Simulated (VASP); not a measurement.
# CmP (Pm-3m) in VASP: notebook

The runs below take CmP through single point, with PBE.

Everything below comes from runs of VASP 6.6.1. Logs are shortened: lines on timing, memory, paths and dates and some standing lists are left out, and cuts for length are marked.

## Step 1: The cell of the first run

Symmetry: Pm-3m, No. 221, cubic system. Conventional cell: a = 3.592 Å, b = 3.592 Å, c = 3.592 Å, α = 90.00°, β = 90.00°, γ = 90.00°. Within 4.1 Å of Cm (site symmetry m-3m) lie 8 P at 3.11 Å and 6 Cm at 3.59 Å. P (site symmetry m-3m) has 8 Cm at 3.11 Å and 6 P at 3.59 Å within 4.1 Å.

## Step 2: Single point, PBE, collinear spin

INCAR reads:

```
SYSTEM = CmP
ALGO = Normal
EDIFF = 1E-6
ENCUT = 520
GGA = PE
ISIF = 2
ISMEAR = 0
ISPIN = 2
LASPH = .TRUE.
LCHARG = .TRUE.
LELF = .TRUE.
LMAXMIX = 6
LORBIT = 11
LREAL = .FALSE.
LVHAR = .TRUE.
LWAVE = .FALSE.
MAGMOM = 7 0
NBANDS = 22
NELM = 150
PREC = Accurate
SIGMA = 0.05
```

KPOINTS reads:

```
k-points
0
G
  10 10 10
  0 0 0
```

POSCAR reads:

```
CmP
1.0
    3.5921376767      0.0000000000      0.0000000000
    0.0000000000      3.5921376767      0.0000000000
    0.0000000000      0.0000000000      3.5921376767
Cm P
1 1
Direct
    0.0000000000      0.0000000000      0.0000000000
    0.5000000000      0.5000000000      0.5000000000
```

Potentials or basis: VASP PAW PBE potentials, release 64 (Cm, P).

Launch:

```console
> cat potpaw_PBE.64/Cm/POTCAR potpaw_PBE.64/P/POTCAR > POTCAR
> mpirun -np 1 vasp_std > vasp.out
```

OUTCAR:

```text
SYSTEM = CmP
   EDIFF = 1E-6
   ENCUT = 520
   GGA = PE
   ISIF = 2
   ISMEAR = 0
   ISPIN = 2
   LASPH = .TRUE.
   LORBIT = 11
   LREAL = .FALSE.
   NELM = 150
   PREC = Accurate

 ion  position               nearest neighbor table
   1  0.000  0.000  0.000-   2 3.11   2 3.11   2 3.11   2 3.11   2 3.11   2 3.11   2 3.11   2 3.11

   2  0.500  0.500  0.500-   1 3.11   1 3.11   1 3.11   1 3.11   1 3.11   1 3.11   1 3.11   1 3.11

  LATTYP: Found a simple cubic cell.
 ALAT       =     3.5921376767

  Lattice vectors:

 A1 = (   3.5921376767,   0.0000000000,   0.0000000000)
 A2 = (   0.0000000000,   3.5921376767,   0.0000000000)
 A3 = (   0.0000000000,   0.0000000000,   3.5921376767)

Analysis of symmetry for initial positions (statically):
=====================================================================
 Subroutine PRICEL returns:
 Original cell was already a primitive cell.

 Routine SETGRP: Setting up the symmetry group for a
 simple cubic supercell.

 Subroutine GETGRP returns: Found 48 space group operations
 (whereof 48 operations were pure point group operations)
 out of a pool of 48 trial point group operations.

The static configuration has the point symmetry O_h .

Analysis of symmetry for dynamics (positions and initial velocities):
=====================================================================
 Subroutine PRICEL returns:
 Original cell was already a primitive cell.

 Routine SETGRP: Setting up the symmetry group for a
 simple cubic supercell.

 Subroutine GETGRP returns: Found 48 space group operations
 (whereof 48 operations were pure point group operations)
 out of a pool of 48 trial point group operations.

The dynamic configuration has the point symmetry O_h .

Analysis of structural, dynamic, and magnetic symmetry:
=====================================================================
 Subroutine PRICEL returns:
 Original cell was already a primitive cell.

 Routine SETGRP: Setting up the symmetry group for a
 simple cubic supercell.

 Subroutine GETGRP returns: Found 48 space group operations
 (whereof 48 operations were pure point group operations)
 out of a pool of 48 trial point group operations.

The overall configuration has the point symmetry O_h .

 Subroutine INISYM returns: Found 48 space group operations
 (whereof 48 operations are pure point group operations),
 and found     1 'primitive' translations

----------------------------------------------------------------------------------------

                                     Primitive cell

  volume of cell :      46.3510

  direct lattice vectors                    reciprocal lattice vectors
     3.592137677  0.000000000  0.000000000     0.278385766  0.000000000  0.000000000
     0.000000000  3.592137677  0.000000000     0.000000000  0.278385766  0.000000000
     0.000000000  0.000000000  3.592137677     0.000000000  0.000000000  0.278385766

  length of vectors
     3.592137677  3.592137677  3.592137677     0.278385766  0.278385766  0.278385766

  position of ions in fractional coordinates (direct lattice)
     0.000000000  0.000000000  0.000000000
     0.500000000  0.500000000  0.500000000

  ion indices of the primitive-cell ions
   primitive index   ion index
                 1           1
                 2           2

----------------------------------------------------------------------------------------

 KPOINTS: k-points

Automatic generation of k-mesh.
 Grid dimensions read from file:
 generate k-points for:   10   10   10

 Generating k-lattice:

  Cartesian coordinates                     Fractional coordinates (reciprocal lattice)
     0.027838577  0.000000000  0.000000000     0.100000000  0.000000000  0.000000000
     0.000000000  0.027838577  0.000000000     0.000000000  0.100000000  0.000000000
     0.000000000  0.000000000  0.027838577     0.000000000  0.000000000  0.100000000

  Length of vectors
     0.027838577  0.027838577  0.027838577

  Shift w.r.t. Gamma in fractional coordinates (k-lattice)
     0.000000000  0.000000000  0.000000000

 Subroutine IBZKPT returns following result:
 ===========================================

 Found     56 irreducible k-points:

 Following reciprocal coordinates:
            Coordinates               Weight
  0.000000  0.000000  0.000000      1.000000
  0.100000  0.000000  0.000000      6.000000
  0.200000  0.000000  0.000000      6.000000
  0.300000  0.000000  0.000000      6.000000
  0.400000  0.000000  0.000000      6.000000
  0.500000  0.000000  0.000000      3.000000
[... 16 lines left out ...]
  0.200000  0.100000  0.100000     24.000000
  0.300000  0.100000  0.100000     24.000000
 [... further k-points ...]
   k-points           NKPTS =     56   k-points in BZ     NKDIM =     56   number of bands    NBANDS=     22
   number of dos      NEDOS =    301   number of ions     NIONS =      2
   total plane-waves  NPLWV =  21952
   dimension x,y,z NGX =    28 NGY =   28 NGZ =   28
   dimension x,y,z NGXF=    56 NGYF=   56 NGZF=   56
   ions per type =               1   1
   NGX,Y,Z   is equivalent  to a cutoff of  12.96, 12.96, 12.96 a.u.
   NGXF,Y,Z  is equivalent  to a cutoff of  25.92, 25.92, 25.92 a.u.
 SYSTEM =  CmP
   PREC   = accura    normal or accurate (medium, high low for compatibility)
   ISTART =      0    job   : 0-new  1-cont  2-samecut
   ICHARG =      2    charge: 1-file 2-atom 10-const
   ISPIN  =      2    spin polarized calculation?
   LNONCOLLINEAR =      F non collinear calculations
   LSORBIT =      F    spin-orbit coupling
   LASPH  =      T    aspherical Exc in radial PAW
   ENCUT  =  520.0 eV  38.22 Ry    6.18 a.u.   6.68  6.68  6.68*2*pi/ulx,y,z
   NELM   =    150;   NELMIN=  2; NELMDL= -5     # of ELM steps
   EDIFF  = 0.1E-05   stopping-criterion for ELM
   LREAL  =      F    real-space projection
   EDIFFG = 0.1E-04   stopping-criterion for IOM
   NSW    =      0    number of steps for IOM
   IBRION =     -1    ionic relax: 0-MD 1-quasi-New 2-CG
   NFREE  =      0    steps in history (QN), initial steepest desc. (CG)
   ISIF   =      2    stress and relaxation
   ISYM   =      2    0-nonsym 1-usesym 2-fastsym
   POTIM  = 0.5000    time-step for ionic-motion
   TEBEG  =    0.0;   TEEND  =   0.0 temperature during run
   PSTRESS=    0.0 pullay stress
   NELECT =      23.0000    total number of electrons
   NUPDOWN=      -1.0000    fix difference up-down
   EMIN   =  10.00;   EMAX   =-10.00  energy-range for DOS
   EFERMI =   0.00;   METHOD = LEGACY
   ISMEAR =     0;   SIGMA  =   0.05  broadening in eV -4-tet -1-fermi 0-gaus
   EFERMI_NEDOS =   21; number of points for ismear=-14 and -15
   IALGO  =     38    algorithm
   IMIX   =      4    mixing-type and parameters
     AMIX     =   0.40;   BMIX     =  1.00
     AMIX_MAG =   1.60;   BMIX_MAG =  1.00
  volume/ion in A,a.u.               =      23.18       156.40
  Fermi-wavevector in a.u.,A,eV,Ry     =   1.296078  2.449232 22.855314  1.679818
  Thomas-Fermi vector in A             =   2.427557
   LORBIT       =     11    0 simple, 1 ext, 2 COOP (PROOUT), +10 PAW based schemes
   GGA     = PE    functional components
   LHFCALC =     F    Hartree Fock is set to
   AEXX    =    0.0000 exact exchange contribution
   IVDW    =     0    specifies the selected vdW correction
   LEPSILON=     F    determine dielectric tensor
   LRPA    =     F    only Hartree local field effects (RPA)
 spin polarized calculation
 Gauss-broadening in eV      SIGMA  =   0.05
  energy-cutoff  :      520.00
  volume of cell :       46.35
 maximum number of plane-waves:      1267
 NGX is ok and might be reduce to    28
   NGX = 13   NGY = 13   NGZ = 13

 number of electron      22.9999998 magnetization       6.9919084

 Free energy of the ion-electron system (eV)
  ---------------------------------------------------
  ext. energy  EPLUGINS =         0.00000000
  ---------------------------------------------------
  free energy    TOTEN  =       -25.04397939 eV

  energy without entropy =      -25.04238149  energy(sigma->0) =      -25.04318044

 E-fermi :   8.9361     XC(G=0): -10.9336

 val. band max:        8.9266357762   @ k =   0.3000   0.3000   0.0000
 cond. band min:       8.9371563432   @ k =   0.5000   0.1000   0.0000
 fundamental gap:      0.0105205670
 Fermi energy:         8.9360958426

 spin component 1

 k-point     1 :       0.0000    0.0000    0.0000
  band No.  band energies     occupation
      1     -43.1013      1.00000
      2     -12.7044      1.00000
      3     -12.7044      1.00000
      4     -12.7044      1.00000
      5      -2.0906      1.00000
      6       6.0182      1.00000
[... 14 lines left out ...]
     21      13.4431      0.00000
     22      18.8670      0.00000
[... 552 lines left out ...]
  band No.  band energies     occupation
      1     -43.0877      1.00000
      2     -13.1077      1.00000
      3     -12.7243      1.00000
      4     -12.7148      1.00000
      5      -0.9099      1.00000
      6       4.8675      1.00000
[... 14 lines left out ...]
     21      15.6158      0.00000
     22      16.7121      0.00000

 [... further k-points ...]

 spin component 2

 k-point     1 :       0.0000    0.0000    0.0000
  band No.  band energies     occupation
      1     -39.4021      1.00000
      2      -9.9630      1.00000
      3      -9.9630      1.00000
      4      -9.9630      1.00000
      5      -2.0338      1.00000
      6       8.4974      1.00000
[... 14 lines left out ...]
     21      14.7303      0.00000
     22      19.3851      0.00000
[... 552 lines left out ...]
  band No.  band energies     occupation
      1     -39.3853      1.00000
      2     -10.4703      1.00000
      3      -9.9860      1.00000
      4      -9.9696      1.00000
      5      -0.8472      1.00000
      6       5.3971      1.00000
[... 14 lines left out ...]
     21      16.5725      0.00000
     22      17.3612      0.00000

 [... further k-points ...]
[... 5 lines left out ...]
  --------------------------------------------------------------------------------------
  -------------------------------------------------------------------------------------
  Total       -1.6993147     -1.6993147     -1.6993147      0.0000000      0.0000000     -0.0000000
  in kB      -58.7388545    -58.7388545    -58.7388545      0.0000000      0.0000000     -0.0000000
  external PRESSURE =     -58.7388545 kB  Pullay stress =       0.0000000 kB

 VOLUME and BASIS-vectors are now :
 -----------------------------------------------------------------------------
  energy-cutoff  :      520.00
  volume of cell :       46.35
      direct lattice vectors                 reciprocal lattice vectors
     3.592137677  0.000000000  0.000000000     0.278385766  0.000000000  0.000000000
     0.000000000  3.592137677  0.000000000     0.000000000  0.278385766  0.000000000
     0.000000000  0.000000000  3.592137677     0.000000000  0.000000000  0.278385766

 POSITION                                       TOTAL-FORCE (eV/Angst)
 -----------------------------------------------------------------------------------
      0.00000      0.00000      0.00000         0.000000      0.000000      0.000000
      1.79607      1.79607      1.79607         0.000000      0.000000      0.000000
 -----------------------------------------------------------------------------------
    total drift:                               -0.000000      0.000000     -0.000000

  FREE ENERGIE OF THE ION-ELECTRON SYSTEM (eV)
  ---------------------------------------------------
  free  energy   TOTEN  =       -25.0439793919 eV

  energy  without entropy=      -25.0423814862  energy(sigma->0) =      -25.04318044

 total charge

# of ion       s       p       d       f       tot
--------------------------------------------------
    1        2.163   6.241   0.683   7.036  16.123
    2        1.041   1.440   0.000   0.000   2.482
--------------------------------------------------
tot          3.204   7.681   0.683   7.036  18.605

 magnetization (x)

# of ion       s       p       d       f       tot
--------------------------------------------------
    1        0.039  -0.096   0.217   6.605   6.764
    2       -0.003  -0.099   0.000   0.000  -0.101
--------------------------------------------------
tot          0.036  -0.195   0.217   6.605   6.663
```

It took 77 s on 1 thread of Intel Xeon 6975P-C (Granite Rapids), shared host; peak memory 0.25 GiB.

Results:

```
Free energy                                           : -25.0440 eV
Pressure                                              : -5.9 GPa
Band gap on the k mesh                                : zero (filled and empty bands overlap)
Net moment                                            : 6.99 μB per cell
Site moments                                          : Cm +6.76; P -0.10 μB
Valence electrons inside the program's atomic spheres : Cm 16.12; P 2.48
```

Levels at points of the mesh, in eV from the Fermi level:
Spin up:
| k point | band 12 | band 13 | band 14 | band 15 | band 16 | band 17 | band 18 | band 19 |
| --- | --- | --- | --- | --- | --- | --- | --- | --- |
| (0.00, 0.00, 0.00) | -2.57 | -1.20 | -1.20 | 0.70 | 0.70 | 0.70 | 2.25 | 4.51 |
| (0.50, 0.00, 0.00) | -2.55 | -2.55 | -1.06 | -1.06 | -0.14 | 5.26 | 5.43 | 5.93 |
| (0.50, 0.50, 0.00) | -2.53 | -1.84 | -1.84 | -1.37 | 1.52 | 2.10 | 2.10 | 2.72 |
| (0.50, 0.50, 0.50) | -2.61 | -2.61 | -2.61 | -2.34 | 5.04 | 5.04 | 5.04 | 7.19 |
Spin down:
```csv
k point,band 4,band 5,band 6,band 7,band 8,band 9,band 10,band 11,band 12,band 13
"(0.00, 0.00, 0.00)",-18.90,-10.97,-0.44,-0.44,-0.44,0.02,0.02,1.03,1.03,1.03
"(0.50, 0.00, 0.00)",-18.82,-9.14,-5.06,-0.82,-0.82,0.54,0.87,1.01,1.01,1.07
"(0.50, 0.50, 0.00)",-18.75,-9.44,-2.41,-2.41,-0.37,-0.16,0.96,0.96,1.37,1.37
"(0.50, 0.50, 0.50)",-19.38,-8.40,-3.94,-3.94,-3.94,1.02,1.02,1.02,1.35,1.35
```

Caveat: the magnetic or orbital state may not be the lowest; the cell stands under tension; spin-orbit coupling is left out, which moves the levels of the heavy elements.

## Step 3: Single point, PBE, collinear spin (22.37 Å³/atom)

This run uses another cell than the first one, of 22.37 Å³/atom.

INCAR reads:

```
SYSTEM = CmP
ALGO = Normal ; EDIFF = 1E-6
ENCUT = 520 ; GGA = PE
ISIF = 2 ; ISMEAR = 0
ISPIN = 2 ; LASPH = .TRUE.
LCHARG = .FALSE. ; LMAXMIX = 6
LORBIT = 11 ; LREAL = .FALSE.
LWAVE = .FALSE. ; MAGMOM = 7.43 0
NBANDS = 22 ; NELM = 150
PREC = Accurate ; SIGMA = 0.05
```

KPOINTS is that of step 2.

POSCAR reads:

```
CmP
1.0
    3.5501961225      0.0000000000      0.0000000000
    0.0000000000      3.5501961225      0.0000000000
    0.0000000000      0.0000000000      3.5501961225
Cm P
1 1
Direct
    0.0000000000      0.0000000000      0.0000000000
    0.5000000000      0.5000000000      0.5000000000
```

Potentials or basis: VASP PAW PBE potentials, release 64 (Cm, P).

Launch:

```console
> cat potpaw_PBE.64/Cm/POTCAR potpaw_PBE.64/P/POTCAR > POTCAR
> mpirun -np 1 vasp_std > vasp.out
```

It took 69 s on 1 thread of Intel Xeon 6975P-C (Granite Rapids), shared host; peak memory 0.25 GiB.

Results (log left out):

```yaml
Free_energy: -25.0908 eV
Pressure: -3.8 GPa
Band_gap_on_the_k_mesh: zero (filled and empty bands overlap)
Net_moment: 6.98 μB per cell
Site_moments: Cm +6.76; P -0.10 μB
Valence_electrons_inside_the_program's_atomic_spheres: Cm 16.16; P 2.49
```

Levels at points of the mesh, in eV from the Fermi level:
Spin up:
```
           k point  band 12  band 13  band 14  band 15  band 16  band 17  band 18  band 19
(0.00, 0.00, 0.00)    -2.51    -1.31    -1.31     0.78     0.78     0.78     2.58     4.64
(0.50, 0.00, 0.00)    -2.48    -2.48    -1.12    -1.12    -0.20     5.45     5.65     5.94
(0.50, 0.50, 0.00)    -2.45    -1.80    -1.80    -1.41     1.61     2.10     2.10     2.85
(0.50, 0.50, 0.50)    -2.54    -2.54    -2.54    -2.24     5.23     5.23     5.23     7.49
```
Spin down:
| k point | band 4 | band 5 | band 6 | band 7 | band 8 | band 9 | band 10 | band 11 | band 12 | band 13 |
| --- | --- | --- | --- | --- | --- | --- | --- | --- | --- | --- |
| (0.00, 0.00, 0.00) | -18.83 | -11.14 | -0.44 | -0.44 | -0.44 | -0.08 | -0.08 | 1.07 | 1.07 | 1.07 |
| (0.50, 0.00, 0.00) | -18.74 | -9.16 | -5.21 | -0.87 | -0.87 | 0.52 | 0.91 | 1.05 | 1.05 | 1.11 |
| (0.50, 0.50, 0.00) | -18.66 | -9.55 | -2.45 | -2.45 | -0.40 | -0.18 | 1.00 | 1.00 | 1.43 | 1.43 |
| (0.50, 0.50, 0.50) | -19.36 | -8.43 | -4.12 | -4.12 | -4.12 | 1.07 | 1.07 | 1.07 | 1.41 | 1.41 |

Caveat: the magnetic or orbital state may not be the lowest; the cell stands under tension; spin-orbit coupling is left out, which moves the levels of the heavy elements.

## Step 4: Single point, PBE, collinear spin (23.56 Å³/atom)

This run uses another cell than the first one, of 23.56 Å³/atom.

INCAR reads:

```
SYSTEM = CmP
PREC     = Accurate       ! precision mode
ENCUT    = 520            ! plane-wave cutoff, eV
EDIFF    = 1E-6           ! SCF threshold, eV
ISMEAR   = 0              ! smearing method
SIGMA    = 0.05           ! smearing width, eV
LREAL    = .FALSE.        ! projectors in reciprocal space
LASPH    = .TRUE.         ! aspherical terms in the spheres
NELM     = 150            ! most SCF steps
ALGO     = Normal         ! electronic algorithm
ISIF     = 2              ! what is computed and relaxed
LWAVE    = .FALSE.        ! write WAVECAR
LCHARG   = .FALSE.        ! write CHGCAR
ISPIN    = 2              ! spin polarisation
MAGMOM   = 7.42 0         ! initial moments
LORBIT   = 11             ! projections on sites
LMAXMIX  = 6              ! l up to which the mixer works
GGA      = PE             ! functional
NBANDS   = 22             ! bands
```

KPOINTS reads:

```
regular mesh
0
G
  10 10 10
  0 0 0
```

POSCAR reads:

```
CmP
1.0
    3.6119681966      0.0000000000      0.0000000000
    0.0000000000      3.6119681966      0.0000000000
    0.0000000000      0.0000000000      3.6119681966
Cm P
1 1
Direct
    0.0000000000      0.0000000000      0.0000000000
    0.5000000000      0.5000000000      0.5000000000
```

Launch:

```console
> cat potpaw_PBE.64/Cm/POTCAR potpaw_PBE.64/P/POTCAR > POTCAR
> mpirun -np 1 vasp_std > vasp.out
```

It took 92 s on 1 thread of Intel Xeon 6975P-C (Granite Rapids), shared host; peak memory 0.25 GiB.

Results (log left out):

| Property | Result |
| --- | --- |
| Free energy | -25.0144 eV |
| Pressure | -6.7 GPa |
| Band gap on the k mesh | zero (filled and empty bands overlap) |
| Net moment | 6.99 μB per cell |
| Site moments | Cm +6.76; P -0.10 μB |
| Valence electrons inside the program's atomic spheres | Cm 16.11; P 2.48 |

Levels at points of the mesh, in eV from the Fermi level:
Spin up:
| k point | band 12 | band 13 | band 14 | band 15 | band 16 | band 17 | band 18 | band 19 |
| --- | --- | --- | --- | --- | --- | --- | --- | --- |
| (0.00, 0.00, 0.00) | -2.60 | -1.15 | -1.15 | 0.67 | 0.67 | 0.67 | 2.11 | 4.45 |
| (0.50, 0.00, 0.00) | -2.59 | -2.59 | -1.04 | -1.04 | -0.12 | 5.18 | 5.34 | 5.93 |
| (0.50, 0.50, 0.00) | -2.57 | -1.86 | -1.86 | -1.34 | 1.48 | 2.09 | 2.09 | 2.66 |
| (0.50, 0.50, 0.50) | -2.64 | -2.64 | -2.64 | -2.39 | 4.96 | 4.96 | 4.96 | 7.05 |
Spin down:
| k point | band 6 | band 7 | band 8 | band 9 | band 10 | band 11 |
| --- | --- | --- | --- | --- | --- | --- |
| (0.00, 0.00, 0.00) | -0.44 | -0.44 | -0.44 | 0.06 | 0.06 | 1.01 |
| (0.50, 0.00, 0.00) | -4.99 | -0.80 | -0.80 | 0.54 | 0.86 | 0.99 |
| (0.50, 0.50, 0.00) | -2.39 | -2.39 | -0.35 | -0.15 | 0.94 | 0.94 |
| (0.50, 0.50, 0.50) | -3.86 | -3.86 | -3.86 | 1.00 | 1.00 | 1.00 |

Caveat: the magnetic or orbital state may not be the lowest; the cell stands under tension; spin-orbit coupling is left out, which moves the levels of the heavy elements.

(Continued in part 2 of 2.)
